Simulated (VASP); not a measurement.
# Hf (Im-3m) in VASP: a series of runs

Runs on Hf. Level: PBEsol. Tasks: single point.

All numbers are computed with VASP 6.6.1; they aren't measurements. Logs are shortened: lines on timing, memory, paths and dates and some standing lists are left out, and cuts for length are marked.

## 1. The cell of the first run

It takes space group Im-3m (No. 229, cubic). Conventional cell: a = 3.348 Å, b = 3.348 Å, c = 3.348 Å, α = 90.00°, β = 90.00°, γ = 90.00°. Hf (site symmetry m-3m) has 14 Hf at 2.90 to 3.35 Å within 3.8 Å.

## 2. Single point, PBEsol

The input, INCAR:

```
PREC = Accurate ; ENCUT = 520
EDIFF = 1E-6 ; ISMEAR = 0
SIGMA = 0.1 ; LREAL = F
LASPH = T ; NELM = 60
ALGO = Normal ; ISIF = 2
LWAVE = F ; LCHARG = T
GGA = PS ; LELF = T
LVHAR = T ; NBANDS = 11
```

The input, KPOINTS:

```
Automatic mesh
0
Gamma
  8 8 8
```

The input, POSCAR:

```
Hf
1.0
   -1.6738016144      1.6738016144      1.6738016144
    1.6738016144     -1.6738016144      1.6738016144
    1.6738016144      1.6738016144     -1.6738016144
Hf
1
Direct
    0.0000000000      0.0000000000      0.0000000000
```

Potentials or basis: VASP PAW PBE potentials, release 64 (Hf_pv).

Started as:

```sh
> cat potpaw_PBE.64/Hf_pv/POTCAR > POTCAR
> mpirun -np 1 vasp_std > vasp.out
```

OUTCAR:

```text
PREC = Accurate
   ENCUT = 520
   EDIFF = 1E-6
   ISMEAR = 0
   LREAL = F
   LASPH = T
   NELM = 60
   ISIF = 2
   GGA = PS

 ion  position               nearest neighbor table
   1  0.000  0.000  0.000-

  LATTYP: Found a body centered cubic cell.
 ALAT       =     3.3476032288

  Lattice vectors:

 A1 = (  -1.6738016144,   1.6738016144,   1.6738016144)
 A2 = (   1.6738016144,  -1.6738016144,   1.6738016144)
 A3 = (   1.6738016144,   1.6738016144,  -1.6738016144)

Analysis of symmetry for initial positions (statically):
=====================================================================
 Subroutine PRICEL returns:
 Original cell was already a primitive cell.

 Routine SETGRP: Setting up the symmetry group for a
 body centered cubic supercell.

 Subroutine GETGRP returns: Found 48 space group operations
[... 9 lines left out ...]

 Routine SETGRP: Setting up the symmetry group for a
 body centered cubic supercell.

 Subroutine GETGRP returns: Found 48 space group operations
[... 11 lines left out ...]
                                     Primitive cell

  volume of cell :      18.7574

  direct lattice vectors                    reciprocal lattice vectors
    -1.673801614  1.673801614  1.673801614     0.000000000  0.298721184  0.298721184
     1.673801614 -1.673801614  1.673801614     0.298721184  0.000000000  0.298721184
     1.673801614  1.673801614 -1.673801614     0.298721184  0.298721184  0.000000000

  length of vectors
     2.899109438  2.899109438  2.899109438     0.422455550  0.422455550  0.422455550

  position of ions in fractional coordinates (direct lattice)
     0.000000000  0.000000000  0.000000000

  ion indices of the primitive-cell ions
   primitive index   ion index
                 1           1

----------------------------------------------------------------------------------------

 KPOINTS: Automatic mesh

Automatic generation of k-mesh.
 Grid dimensions read from file:
 generate k-points for:    8    8    8

 Generating k-lattice:

  Cartesian coordinates                     Fractional coordinates (reciprocal lattice)
     0.000000000  0.037340148  0.037340148     0.125000000  0.000000000  0.000000000
     0.037340148  0.000000000  0.037340148     0.000000000  0.125000000  0.000000000
     0.037340148  0.037340148  0.000000000     0.000000000  0.000000000  0.125000000

  Length of vectors
     0.052806944  0.052806944  0.052806944

  Shift w.r.t. Gamma in fractional coordinates (k-lattice)
     0.000000000  0.000000000  0.000000000

 Subroutine IBZKPT returns following result:
 ===========================================

 Found     29 irreducible k-points:

 Following reciprocal coordinates:
            Coordinates               Weight
  0.000000  0.000000  0.000000      1.000000
  0.125000  0.000000  0.000000     12.000000
  0.250000  0.000000  0.000000     12.000000
  0.375000  0.000000  0.000000     12.000000
  0.500000  0.000000  0.000000      6.000000
  0.125000  0.125000  0.000000     24.000000
[... 16 lines left out ...]
 -0.250000  0.250000  0.250000      6.000000
 -0.375000  0.375000  0.250000     24.000000
 [... further k-points ...]
   k-points           NKPTS =     29   k-points in BZ     NKDIM =     29   number of bands    NBANDS=     11
   number of dos      NEDOS =    301   number of ions     NIONS =      1
   total plane-waves  NPLWV =  13824
   dimension x,y,z NGX =    24 NGY =   24 NGZ =   24
   dimension x,y,z NGXF=    48 NGYF=   48 NGZF=   48
   ions per type =               1
   NGX,Y,Z   is equivalent  to a cutoff of  13.76, 13.76, 13.76 a.u.
   NGXF,Y,Z  is equivalent  to a cutoff of  27.53, 27.53, 27.53 a.u.
 SYSTEM =  unknown system
   PREC   = accura    normal or accurate (medium, high low for compatibility)
   ISTART =      0    job   : 0-new  1-cont  2-samecut
   ICHARG =      2    charge: 1-file 2-atom 10-const
   ISPIN  =      1    spin polarized calculation?
   LNONCOLLINEAR =      F non collinear calculations
   LSORBIT =      F    spin-orbit coupling
   LASPH  =      T    aspherical Exc in radial PAW
   ENCUT  =  520.0 eV  38.22 Ry    6.18 a.u.   5.39  5.39  5.39*2*pi/ulx,y,z
   NELM   =     60;   NELMIN=  2; NELMDL= -5     # of ELM steps
   EDIFF  = 0.1E-05   stopping-criterion for ELM
   LREAL  =      F    real-space projection
   EDIFFG = 0.1E-04   stopping-criterion for IOM
   NSW    =      0    number of steps for IOM
   IBRION =     -1    ionic relax: 0-MD 1-quasi-New 2-CG
   NFREE  =      0    steps in history (QN), initial steepest desc. (CG)
   ISIF   =      2    stress and relaxation
   ISYM   =      2    0-nonsym 1-usesym 2-fastsym
   POTIM  = 0.5000    time-step for ionic-motion
   TEBEG  =    0.0;   TEEND  =   0.0 temperature during run
   PSTRESS=    0.0 pullay stress
   NELECT =      10.0000    total number of electrons
   NUPDOWN=      -1.0000    fix difference up-down
   EMIN   =  10.00;   EMAX   =-10.00  energy-range for DOS
   EFERMI =   0.00;   METHOD = LEGACY
   ISMEAR =     0;   SIGMA  =   0.10  broadening in eV -4-tet -1-fermi 0-gaus
   EFERMI_NEDOS =   21; number of points for ismear=-14 and -15
   IALGO  =     38    algorithm
   IMIX   =      4    mixing-type and parameters
     AMIX     =   0.40;   BMIX     =  1.00
     AMIX_MAG =   1.60;   BMIX_MAG =  1.00
  volume/ion in A,a.u.               =      18.76       126.58
  Fermi-wavevector in a.u.,A,eV,Ry     =   1.327448  2.508513 23.975074  1.762118
  Thomas-Fermi vector in A             =   2.456760
   LORBIT       =      0    0 simple, 1 ext, 2 COOP (PROOUT), +10 PAW based schemes
   GGA     = PS    functional components
   LHFCALC =     F    Hartree Fock is set to
   AEXX    =    0.0000 exact exchange contribution
   IVDW    =     0    specifies the selected vdW correction
   LEPSILON=     F    determine dielectric tensor
   LRPA    =     F    only Hartree local field effects (RPA)
 non-spin polarized calculation
 Gauss-broadening in eV      SIGMA  =   0.10
  energy-cutoff  :      520.00
  volume of cell :       18.76
 maximum number of plane-waves:       531
 NGX is ok and might be reduce to    24
   NGX = 11   NGY = 11   NGZ = 11

 number of electron      10.0000000 magnetization

 number of electron       9.9999998 magnetization

 Free energy of the ion-electron system (eV)
  ---------------------------------------------------
  ext. energy  EPLUGINS =         0.00000000
  ---------------------------------------------------
  free energy    TOTEN  =       -10.22232737 eV

  energy without entropy =      -10.21167189  energy(sigma->0) =      -10.21699963

 E-fermi :   5.6802     XC(G=0): -12.2236

 val. band max:        5.6488804636   @ k =  -0.3750   0.3750   0.1250
 cond. band min:       5.7117012813   @ k =   0.2500   0.2500   0.0000
 fundamental gap:      0.0628208177
 Fermi energy:         5.6801559774

 k-point     1 :       0.0000    0.0000    0.0000
  band No.  band energies     occupation
      1     -23.4355      2.00000
      2     -23.4355      2.00000
      3     -23.4355      2.00000
      4      -1.9119      2.00000
      5       7.2793      0.00000
      6       7.2793      0.00000
      7       7.2793      0.00000
      8      10.6168      0.00000
      9      10.6168      0.00000
     10      19.5233      0.00000
     11      19.8558      0.00000

 k-point     2 :       0.1250    0.0000    0.0000
  band No.  band energies     occupation
      1     -23.6703      2.00000
      2     -23.5051      2.00000
      3     -23.4375      2.00000
      4      -1.2138      2.00000
      5       6.7995      0.00000
      6       7.0265      0.00000
      7       7.9878      0.00000
      8       9.9950      0.00000
      9      10.6097      0.00000
     10      19.5222      0.00000
     11      20.5014      0.00000

 k-point     3 :       0.2500    0.0000    0.0000
  band No.  band energies     occupation
      1     -24.2032      2.00000
      2     -23.6694      2.00000
      3     -23.4426      2.00000
      4       0.4319      2.00000
      5       5.8448      0.01991
      6       6.1850      0.00000
      7      10.0074      0.00000
      8      10.0337      0.00000
      9      10.7883      0.00000
     10      19.5155      0.00000
     11      20.4822      0.00000

 k-point     4 :       0.3750    0.0000    0.0000
  band No.  band energies     occupation
      1     -24.6959      2.00000
      2     -23.8286      2.00000
      3     -23.4479      2.00000
      4       1.5683      2.00000
      5       5.0715      2.00000
      6       6.5164      0.00000
      7      10.6004      0.00000
      8      11.3318      0.00000
      9      12.9309      0.00000
     10      18.2357      0.00000
     11      19.3984      0.00000

 k-point     5 :       0.5000    0.0000    0.0000
  band No.  band energies     occupation
      1     -24.8900      2.00000
      2     -23.8932      2.00000
      3     -23.4501      2.00000
      4       1.6861      2.00000
      5       4.7874      2.00000
      6       7.6041      0.00000
      7      10.5646      0.00000
      8      11.7598      0.00000
      9      14.9685      0.00000
     10      17.0349      0.00000
     11      18.4678      0.00000

 k-point     6 :       0.1250    0.1250    0.0000
  band No.  band energies     occupation
      1     -24.0360      2.00000
      2     -23.5895      2.00000
      3     -23.4913      2.00000
      4       0.0036      2.00000
      5       6.2113      0.00000
      6       6.2323      0.00000
      7       9.4669      0.00000
      8       9.4934      0.00000
      9      11.0402      0.00000
     10      19.5185      0.00000
     11      21.4502      0.00000

 k-point     7 :       0.2500    0.1250   -0.0000
  band No.  band energies     occupation
      1     -24.4868      2.00000
      2     -23.7916      2.00000
      3     -23.5169      2.00000
      4       1.6440      2.00000
      5       5.3213      2.00000
      6       5.7492      0.32898
      7       9.8489      0.00000
      8      11.5070      0.00000
      9      12.0663      0.00000
     10      19.4013      0.00000
     11      19.6581      0.00000

 k-point     8 :       0.3750    0.1250    0.0000
  band No.  band energies     occupation
      1     -24.7802      2.00000
      2     -23.9479      2.00000
      3     -23.5259      2.00000
      4       2.1993      2.00000
      5       4.9187      2.00000
      6       6.6073      0.00000
      7      10.3415      0.00000
      8      11.8384      0.00000
      9      14.8652      0.00000
     10      17.8282      0.00000
     11      18.6984      0.00000
[... 141 lines left out ...]
 k-point    19 :       0.5000    0.5000    0.1250
  band No.  band energies     occupation
      1     -24.8249      2.00000
      2     -23.9752      2.00000
      3     -23.6042      2.00000
      4       2.2909      2.00000
      5       5.5012      1.98863
      6       6.2551      0.00000
      7       8.9741      0.00000
      8      12.9299      0.00000
      9      14.7909      0.00000
     10      18.1354      0.00000
     11      19.5430      0.00000

 k-point    20 :      -0.3750    0.5000    0.1250
  band No.  band energies     occupation
      1     -24.6751      2.00000
      2     -24.1533      2.00000
      3     -23.7027      2.00000
      4       3.1854      2.00000
      5       4.8475      2.00000
      6       5.9273      0.00047
      7       9.1732      0.00000
      8      11.9894      0.00000
      9      15.2630      0.00000
     10      17.6982      0.00000
     11      19.5497      0.00000

 k-point    21 :      -0.3750   -0.3750    0.1250
  band No.  band energies     occupation
      1     -24.4855      2.00000
      2     -24.4855      2.00000
      3     -23.7143      2.00000
      4       4.4449      2.00000
      5       4.4449      2.00000
      6       4.7113      2.00000
      7      11.0804      0.00000
      8      11.0804      0.00000
      9      15.6920      0.00000
     10      18.6732      0.00000
     11      18.6732      0.00000

 k-point    22 :       0.2500    0.2500    0.2500
  band No.  band energies     occupation
      1     -24.1780      2.00000
      2     -24.1780      2.00000
      3     -24.1780      2.00000
      4       5.0358      2.00000
      5       5.0358      2.00000
      6       5.0358      2.00000
      7      11.9744      0.00000
      8      11.9744      0.00000
      9      13.0662      0.00000
     10      19.1807      0.00000
     11      19.1807      0.00000

 k-point    23 :      -0.2500    0.2500    0.2500
  band No.  band energies     occupation
      1     -24.2362      2.00000
      2     -23.9247      2.00000
      3     -23.9247      2.00000
      4       2.3721      2.00000
      5       5.1674      2.00000
      6       7.6857      0.00000
      7       7.6857      0.00000
      8       9.8529      0.00000
      9      11.6862      0.00000
     10      19.4959      0.00000
     11      20.0720      0.00000

 k-point    24 :      -0.3750    0.3750    0.2500
  band No.  band energies     occupation
      1     -24.5203      2.00000
      2     -24.0978      2.00000
      3     -23.9729      2.00000
      4       3.2728      2.00000
      5       4.1134      2.00000
      6       7.6934      0.00000
      7       8.3275      0.00000
      8      11.9116      0.00000
      9      12.2285      0.00000
     10      19.4903      0.00000
     11      20.2820      0.00000

 [... further k-points ...]
[... 5 lines left out ...]
  --------------------------------------------------------------------------------------
  -------------------------------------------------------------------------------------
  Total        2.0361567      2.0361567      2.0361567      0.0000000     -0.0000000     -0.0000000
  in kB      173.9201288    173.9201288    173.9201288      0.0000000     -0.0000000     -0.0000000
  external PRESSURE =     173.9201288 kB  Pullay stress =       0.0000000 kB

 VOLUME and BASIS-vectors are now :
 -----------------------------------------------------------------------------
  energy-cutoff  :      520.00
  volume of cell :       18.76
      direct lattice vectors                 reciprocal lattice vectors
    -1.673801614  1.673801614  1.673801614     0.000000000  0.298721184  0.298721184
     1.673801614 -1.673801614  1.673801614     0.298721184  0.000000000  0.298721184
     1.673801614  1.673801614 -1.673801614     0.298721184  0.298721184  0.000000000

 POSITION                                       TOTAL-FORCE (eV/Angst)
 -----------------------------------------------------------------------------------
      0.00000      0.00000      0.00000        -0.000000      0.000000     -0.000000
 -----------------------------------------------------------------------------------
    total drift:                               -0.000000      0.000000      0.000000

  FREE ENERGIE OF THE ION-ELECTRON SYSTEM (eV)
  ---------------------------------------------------
  free  energy   TOTEN  =       -10.2223273722 eV

  energy  without entropy=      -10.2116718931  energy(sigma->0) =      -10.21699963
```

Wall time 5.6 s (1 thread of AMD EPYC 7R13 (Zen 3), shared host); peak memory 0.11 GiB.

Results:

| Item | Value |
| --- | --- |
| Free energy | -10.2223 eV |
| Pressure | 17.4 GPa |
| Band gap on the k mesh | zero (band 5 reaches 7.28 eV, above the bottom of band 6 at 4.71 eV) |

Caveat: the PAW data sets were made with another functional, which shifts forces and pressure a little; spin-orbit coupling is left out, which moves the levels of the heavy elements.

## 3. Single point, PBEsol

This run uses another cell than the first one, of 21.35 Å³/atom, 1.138 times its volume.

The input, INCAR:

```
ALGO = Normal
EDIFF = 1E-6
ENCUT = 520
GGA = PS
ISIF = 2
ISMEAR = 0
LASPH = T
LCHARG = T
LELF = T
LREAL = F
LVHAR = T
LWAVE = F
NBANDS = 11
NELM = 60
PREC = Accurate
SIGMA = 0.1
```

The input, KPOINTS:

```
k-points
0
Gamma
  8 8 8
```

The input, POSCAR:

```
Hf
1.0
   -1.7475627141      1.7475627141      1.7475627141
    1.7475627141     -1.7475627141      1.7475627141
    1.7475627141      1.7475627141     -1.7475627141
Hf
1
Direct
    0.0000000000      0.0000000000      0.0000000000
```

Potentials or basis: VASP PAW PBE potentials, release 64 (Hf_pv).

Started as:

```sh
> cat potpaw_PBE.64/Hf_pv/POTCAR > POTCAR
> mpirun -np 1 vasp_std > vasp.out
```

It took 5.6 s on 1 thread of AMD EPYC 7R13 (Zen 3), shared host; peak memory 0.11 GiB.

Results (log left out):

```yaml
Free_energy: -10.3455 eV
Pressure: -0.5 GPa
Band_gap_on_the_k_mesh: zero (band 5 reaches 6.27 eV, above the bottom of band 6 at 3.93 eV)
```

Levels at points of the mesh, in eV from the Fermi level:
| k point | band 1 | band 2 | band 3 | band 4 | band 5 | band 6 | band 7 | band 8 | band 9 | band 10 |
| --- | --- | --- | --- | --- | --- | --- | --- | --- | --- | --- |
| (0.00, 0.00, 0.00) | -29.58 | -29.58 | -29.58 | -7.16 | 1.57 | 1.57 | 1.57 | 4.51 | 4.51 | 13.58 |
| (0.50, 0.00, 0.00) | -30.54 | -29.89 | -29.58 | -3.50 | -0.56 | 1.31 | 4.35 | 5.41 | 8.07 | 10.77 |
| (0.50, 0.50, 0.50) | -30.25 | -30.25 | -30.25 | -2.74 | -2.74 | 7.17 | 7.17 | 7.17 | 7.64 | 7.64 |

Caveat: the PAW data sets were made with another functional, which shifts forces and pressure a little; spin-orbit coupling is left out, which moves the levels of the heavy elements.
